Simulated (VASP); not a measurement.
# LiAl32 (a cell with a defect) in VASP: single point with PBE+D3(BJ)

Aim: the single point of LiAl32 (a cell with a defect) with PBE+D3(BJ).

Program: VASP 6.6.1. These are calculated values, not measurements. Logs are shortened: lines on timing, memory, paths and dates and some standing lists are left out, and cuts for length are marked.

## (1) The cell of the first run

The cell holds a defect, 33 atoms: a = 8.100 Å, b = 8.100 Å, c = 8.100 Å, α = 90.00°, β = 90.00°, γ = 90.00°.

## (2) Single point, PBE+D3(BJ)

File INCAR:

```
  PREC = Accurate
  ENCUT = 520
  EDIFF = 1E-7
  ISMEAR = 0
  SIGMA = 0.15
  LREAL = Auto
  LASPH = T
  NELM = 100
  ALGO = Normal
  ISIF = 2
  LWAVE = F
  LCHARG = T
  GGA = PE
  IVDW = 12
  LELF = T
  LVHAR = T
  NBANDS = 72
```

File KPOINTS:

```
Automatic mesh
0
Gamma
  2 2 2
```

File POSCAR:

```
LiAl32
1.0
    8.1000000000      0.0000000000      0.0000000000
    0.0000000000      8.1000000000      0.0000000000
    0.0000000000      0.0000000000      8.1000000000
Al Li
32 1
Direct
    0.5465216049     -0.0007033333     -0.0001049383
    0.7504948148      0.2632179012     -0.0000179012
    0.7504970370     -0.0000701235      0.2631701235
   -0.0438680247     -0.0006853086     -0.0001022222
    0.2496588889      0.2979377778     -0.0001060494
    0.5132202469      0.5010001235     -0.0000155556
    0.7504997531      0.7369434568     -0.0000085185
    0.2496650617     -0.0006976543      0.2955951852
    0.4989259259      0.2490419753      0.2488449383
    0.7499648148      0.4999180247      0.2545016049
    0.5131923457     -0.0000795062      0.5001553086
    0.7499587654      0.2543800000      0.4999875309
    0.7504977778     -0.0000611111      0.7368607407
   -0.0131253086      0.5010051852     -0.0000103704
    0.2496765432      0.7074541975     -0.0001004938
    0.0009061728      0.2494504938      0.2492529630
    0.2499580247      0.5010019753      0.2631918519
    0.4997485185      0.7506217284      0.2496680247
   -0.0130972840     -0.0000527160      0.5001560494
    0.2499458025      0.2632118519      0.5001549383
    0.5044537037      0.4999122222      0.4999885185
    0.7499749383      0.7453656790      0.4999927160
    0.2496677778     -0.0006920988      0.7052335802
    0.4990544444      0.2491707407      0.7511012346
    0.7499679012      0.4999240741      0.7454569136
    0.0001156790      0.7502464198      0.2500414815
   -0.0045849383      0.4999303704      0.4999914815
    0.2499733333      0.7369496296      0.5001564198
    0.0007825926      0.2495746914      0.7506981481
    0.2499632099      0.5010035802      0.7368388889
    0.4998669136      0.7505033333      0.7502881481
    0.0000032099      0.7501333333      0.7499204938
    0.2518045679      0.0036397531      0.0005645679
```

Potentials or basis: VASP PAW PBE potentials, release 64 (Al, Li_sv).

The run is started by

```
$ cat potpaw_PBE.64/Al/POTCAR potpaw_PBE.64/Li_sv/POTCAR > POTCAR
$ mpirun -np 1 vasp_std > vasp.out
```

OUTCAR:

```text
PREC = Accurate
   ENCUT = 520
   EDIFF = 1E-7
   ISMEAR = 0
   LREAL = Auto
   LASPH = T
   NELM = 100
   ISIF = 2
   GGA = PE
   IVDW = 12
 IVDW          = 12

 ion  position               nearest neighbor table
   1  0.547  0.999  1.000-  33 2.39   7 2.69  13 2.70   3 2.70   2 2.70  31 2.88  18 2.88  24 2.88
                             9 2.88   4 3.32
   2  0.750  0.263  1.000-   1 2.70   4 2.71  14 2.72   6 2.72  10 2.82  25 2.82  29 2.86  16 2.86
                            24 2.87   9 2.87  13 3.01   3 3.02
   3  0.750  1.000  0.263-   1 2.70   4 2.71  19 2.71  11 2.72  12 2.82  22 2.82  26 2.86  16 2.87
                            18 2.87   9 2.87   7 3.01   2 3.02
   4  0.956  0.999  1.000-  33 2.40   7 2.70  13 2.70   3 2.71   2 2.71  32 2.88  26 2.88  29 2.88
                            16 2.88   1 3.32  15 3.35
   5  0.250  0.298  1.000-  33 2.38  14 2.69  30 2.69  17 2.69   6 2.69  29 2.88  16 2.88  24 2.88
                             9 2.88  15 3.32
   6  0.513  0.501  1.000-   5 2.69   7 2.71  15 2.71   2 2.72  10 2.82  25 2.82  31 2.86  18 2.86
                            24 2.87   9 2.87  30 3.02  17 3.02
   7  0.750  0.737  1.000-   1 2.69   4 2.70  14 2.71   6 2.71  10 2.82  25 2.82  32 2.86  26 2.86
                            31 2.87  18 2.87  13 3.01   3 3.01
   8  0.250  0.999  0.296-  33 2.39  28 2.69  19 2.70  11 2.70  20 2.70  26 2.88  18 2.88  16 2.88
                             9 2.88  23 3.32
   9  0.499  0.249  0.249-  20 2.87   2 2.87  11 2.87   3 2.87   6 2.87  17 2.87  10 2.88  21 2.88
[... 32 lines left out ...]
                            32 2.87  31 2.87  29 2.87  24 2.87
  26  0.000  0.750  0.250-  17 2.86  14 2.86   3 2.86   7 2.86  22 2.86  19 2.86  27 2.87  28 2.87
                            10 2.87   8 2.88   4 2.88  15 2.88
  27  0.995  0.500  0.500-  22 2.81  25 2.81  10 2.81  12 2.81  20 2.82  17 2.82  30 2.82  28 2.82
                            32 2.86  26 2.87  29 2.87  16 2.87
  28  0.250  0.737  0.500-   8 2.69  23 2.70  30 2.71  17 2.71  21 2.82  27 2.82  32 2.86  26 2.87
                            31 2.87  18 2.87  19 3.01  11 3.01
  29  0.001  0.250  0.751-   2 2.86  20 2.86  13 2.87  19 2.87  30 2.87  14 2.87  27 2.87  25 2.87
                            12 2.87   5 2.88  23 2.88   4 2.88
  30  0.250  0.501  0.737-   5 2.69  28 2.71  15 2.71  20 2.72  21 2.82  27 2.82  32 2.86  31 2.86
                            29 2.87  24 2.87  14 3.01   6 3.02
  31  0.500  0.751  0.750-   6 2.86  30 2.86  11 2.86  28 2.87  13 2.87  22 2.87   7 2.87  25 2.87
                            21 2.87   1 2.88  23 2.88  15 2.88
  32  0.000  0.750  0.750-  30 2.86  14 2.86  13 2.86  19 2.86   7 2.86  22 2.86  28 2.86  27 2.86
                            25 2.87  23 2.88   4 2.88  15 2.88
  33  0.252  0.004  0.001-   5 2.38   1 2.39   8 2.39  23 2.39   4 2.40  15 2.40

  LATTYP: Found a simple cubic cell.
 ALAT       =     8.1000000000

  Lattice vectors:

 A1 = (   8.1000000000,   0.0000000000,   0.0000000000)
 A2 = (   0.0000000000,   8.1000000000,   0.0000000000)
 A3 = (   0.0000000000,   0.0000000000,   8.1000000000)

Analysis of symmetry for initial positions (statically):
=====================================================================
 Subroutine PRICEL returns:
 Original cell was already a primitive cell.

 Routine SETGRP: Setting up the symmetry group for a
 simple cubic supercell.

 Subroutine GETGRP returns: Found  1 space group operations
 (whereof  1 operations were pure point group operations)
 out of a pool of 48 trial point group operations.

The static configuration has the point symmetry C_1 .

Analysis of symmetry for dynamics (positions and initial velocities):
=====================================================================
 Subroutine PRICEL returns:
 Original cell was already a primitive cell.

 Routine SETGRP: Setting up the symmetry group for a
 simple cubic supercell.

 Subroutine GETGRP returns: Found  1 space group operations
 (whereof  1 operations were pure point group operations)
 out of a pool of 48 trial point group operations.

The dynamic configuration has the point symmetry C_1 .

 Subroutine INISYM returns: Found  1 space group operations
 (whereof  1 operations are pure point group operations),
 and found     1 'primitive' translations

----------------------------------------------------------------------------------------

                                     Primitive cell

  volume of cell :     531.4410

  direct lattice vectors                    reciprocal lattice vectors
     8.100000000  0.000000000  0.000000000     0.123456790  0.000000000  0.000000000
[... 86 lines left out ...]

  Cartesian coordinates                     Fractional coordinates (reciprocal lattice)
     0.061728395  0.000000000  0.000000000     0.500000000  0.000000000  0.000000000
     0.000000000  0.061728395  0.000000000     0.000000000  0.500000000  0.000000000
     0.000000000  0.000000000  0.061728395     0.000000000  0.000000000  0.500000000

  Length of vectors
     0.061728395  0.061728395  0.061728395

  Shift w.r.t. Gamma in fractional coordinates (k-lattice)
     0.000000000  0.000000000  0.000000000

 Subroutine IBZKPT returns following result:
 ===========================================

 Found      8 irreducible k-points:

 Following reciprocal coordinates:
            Coordinates               Weight
  0.000000  0.000000  0.000000      1.000000
  0.500000  0.000000  0.000000      1.000000
  0.000000  0.500000  0.000000      1.000000
  0.000000  0.000000  0.500000      1.000000
  0.500000  0.500000  0.000000      1.000000
  0.000000  0.500000  0.500000      1.000000
  0.500000  0.000000  0.500000      1.000000
  0.500000  0.500000  0.500000      1.000000
   k-points           NKPTS =      8   k-points in BZ     NKDIM =      8   number of bands    NBANDS=     72
   number of dos      NEDOS =    301   number of ions     NIONS =     33
   total plane-waves  NPLWV = 216000
   dimension x,y,z NGX =    60 NGY =   60 NGZ =   60
   dimension x,y,z NGXF=   120 NGYF=  120 NGZF=  120
   ions per type =              32   1
   NGX,Y,Z   is equivalent  to a cutoff of  12.31, 12.31, 12.31 a.u.
   NGXF,Y,Z  is equivalent  to a cutoff of  24.63, 24.63, 24.63 a.u.
 SYSTEM =  unknown system
   PREC   = accura    normal or accurate (medium, high low for compatibility)
   ISTART =      0    job   : 0-new  1-cont  2-samecut
   ICHARG =      2    charge: 1-file 2-atom 10-const
   ISPIN  =      1    spin polarized calculation?
   LNONCOLLINEAR =      F non collinear calculations
   LSORBIT =      F    spin-orbit coupling
   LASPH  =      T    aspherical Exc in radial PAW
   ENCUT  =  520.0 eV  38.22 Ry    6.18 a.u.  15.06 15.06 15.06*2*pi/ulx,y,z
   NELM   =    100;   NELMIN=  2; NELMDL= -5     # of ELM steps
   EDIFF  = 0.1E-06   stopping-criterion for ELM
   LREAL  =      T    real-space projection
   EDIFFG = 0.1E-05   stopping-criterion for IOM
   NSW    =      0    number of steps for IOM
   IBRION =     -1    ionic relax: 0-MD 1-quasi-New 2-CG
   NFREE  =      0    steps in history (QN), initial steepest desc. (CG)
   ISIF   =      2    stress and relaxation
   ISYM   =      2    0-nonsym 1-usesym 2-fastsym
   POTIM  = 0.5000    time-step for ionic-motion
   TEBEG  =    0.0;   TEEND  =   0.0 temperature during run
   PSTRESS=    0.0 pullay stress
   NELECT =      99.0000    total number of electrons
   NUPDOWN=      -1.0000    fix difference up-down
   EMIN   =  10.00;   EMAX   =-10.00  energy-range for DOS
   EFERMI =   0.00;   METHOD = LEGACY
   ISMEAR =     0;   SIGMA  =   0.15  broadening in eV -4-tet -1-fermi 0-gaus
   EFERMI_NEDOS =   21; number of points for ismear=-14 and -15
   IALGO  =     38    algorithm
   IMIX   =      4    mixing-type and parameters
     AMIX     =   0.40;   BMIX     =  1.00
     AMIX_MAG =   1.60;   BMIX_MAG =  1.00
  volume/ion in A,a.u.               =      16.10       108.68
  Fermi-wavevector in a.u.,A,eV,Ry     =   0.934978  1.766853 11.894002  0.874184
  Thomas-Fermi vector in A             =   2.061839
   LORBIT       =      0    0 simple, 1 ext, 2 COOP (PROOUT), +10 PAW based schemes
   GGA     = PE    functional components
   LHFCALC =     F    Hartree Fock is set to
   AEXX    =    0.0000 exact exchange contribution
   IVDW    =    12    specifies the selected vdW correction
   LEPSILON=     F    determine dielectric tensor
   LRPA    =     F    only Hartree local field effects (RPA)
 non-spin polarized calculation
 Gauss-broadening in eV      SIGMA  =   0.15
  energy-cutoff  :      520.00
  volume of cell :      531.44
 maximum number of plane-waves:     14400
   NGX = 31   NGY = 31   NGZ = 31

 number of electron      99.0000000 magnetization

 Free energy of the ion-electron system (eV)
  ---------------------------------------------------
  ext. energy  EPLUGINS =         0.00000000
  ---------------------------------------------------
  free energy    TOTEN  =      -119.97601622 eV

  energy without entropy =     -119.78798785  energy(sigma->0) =     -119.88200203

 E-fermi :   7.6975     XC(G=0): -10.2121

 val. band max:        7.6819219812   @ k =   0.0000   0.0000   0.5000
 cond. band min:       7.7336336289   @ k =   0.0000   0.0000   0.5000
 fundamental gap:      0.0517116478
 Fermi energy:         7.6974785559

 k-point     1 :       0.0000    0.0000    0.0000
  band No.  band energies     occupation
      1     -38.0404      2.00000
      2      -3.1451      2.00000
      3      -1.1479      2.00000
      4      -1.1478      2.00000
      5      -0.8475      2.00000
      6      -0.8475      2.00000
[... 501 lines left out ...]
     60      11.0908      0.00000
     61      11.2181      0.00000
 [bands above 61 left out]

------------------------ aborting loop because EDIFF is reached ----------------------------------------

 Edisp (eV)  -11.22023

 E8    (eV) :    -5.0121

  FORCE on cell =-STRESS in cart. coord.  units (eV):
  Direction    XX          YY          ZZ          XY          YZ          ZX
  --------------------------------------------------------------------------------------
  -------------------------------------------------------------------------------------
  Total      -1.48471    -1.48343    -1.48791    -0.01037    -0.00239    -0.00080
  in kB      -4.47609    -4.47221    -4.48572    -0.03125    -0.00721    -0.00241
  external pressure =       -4.48 kB  Pullay stress =        0.00 kB

 VOLUME and BASIS-vectors are now :
 -----------------------------------------------------------------------------
  energy-cutoff  :      520.00
  volume of cell :      531.44
      direct lattice vectors                 reciprocal lattice vectors
     8.100000000  0.000000000  0.000000000     0.123456790  0.000000000  0.000000000
     0.000000000  8.100000000  0.000000000     0.000000000  0.123456790  0.000000000
     0.000000000  0.000000000  8.100000000     0.000000000  0.000000000  0.123456790

 POSITION                                       TOTAL-FORCE (eV/Angst)
 -----------------------------------------------------------------------------------
      4.42682      8.09430      8.09915        -0.000953      0.002090      0.000594
      6.07901      2.13206      8.09986        -0.000424      0.000053      0.000972
      6.07903      8.09943      2.13168        -0.000507      0.004731      0.001209
      7.74467      8.09445      8.09917        -0.001529     -0.001312      0.000045
      2.02224      2.41330      8.09914         0.001147     -0.001872      0.000511
      4.15708      4.05810      8.09987        -0.000241     -0.003148      0.001165
[... 25 lines left out ...]
      0.00003      6.07608      6.07436         0.003408      0.002840      0.003690
      2.03962      0.02948      0.00457        -0.002551     -0.003068      0.000475
 -----------------------------------------------------------------------------------
    total drift:                               -0.012689     -0.028051     -0.004492

  FREE ENERGIE OF THE ION-ELECTRON SYSTEM (eV)
  ---------------------------------------------------
  free  energy   TOTEN  =      -131.1962511895 eV

  energy  without entropy=     -131.0082228265  energy(sigma->0) =     -131.10223701
```

Wall time 6.5 min (1 thread of AMD EPYC 7R13 (Zen 3), shared host); peak memory 0.53 GiB.

Results:

```
Free energy                : -131.1963 eV
Largest force              : 0.011 eV/Å
Band gap on the k mesh     : zero (an odd number of electrons rules out a gap without spin polarisation)
Dispersion energy per atom : -0.340 eV
```

Forces on the atoms (eV/Å):
```
Al  -0.001  0.002  0.001
Al   0.000  0.000  0.001
Al  -0.001  0.005  0.001
Al  -0.002 -0.001  0.000
Al   0.001 -0.002  0.001
Al   0.000 -0.003  0.001
Al   0.000 -0.004  0.001
Al   0.000  0.001  0.002
Al  -0.006 -0.005 -0.006
Al  -0.002 -0.003  0.002
Al   0.001  0.006 -0.001
Al  -0.001  0.003  0.000
Al   0.000  0.005 -0.002
Al  -0.002 -0.003  0.001
Al  -0.001  0.002  0.000
Al   0.007 -0.004 -0.006
Al   0.003 -0.003  0.000
Al  -0.004  0.009 -0.005
Al  -0.004  0.005 -0.001
Al   0.003  0.000 -0.001
Al   0.002 -0.002  0.000
Al  -0.001 -0.001  0.000
Al   0.000  0.002 -0.004
Al  -0.005 -0.003  0.006
Al  -0.001 -0.002 -0.002
Al   0.002  0.002 -0.003
Al  -0.001 -0.003  0.000
Al   0.003 -0.005 -0.001
Al   0.007 -0.004  0.007
Al   0.003 -0.003 -0.001
Al  -0.003  0.008  0.005
Al   0.003  0.003  0.004
Li  -0.003 -0.003  0.000
```

Caveat: the k points lie up to 0.39 Å⁻¹ apart, too coarse for converged energies and pressures of a metal; the cutoff is under 1.25 times the usual one of these potentials, so pressure, stress and relaxed cells hold a basis-set (Pulay) error.

The gap in the log of VASP goes by the Fermi energy; the results here count the filled bands.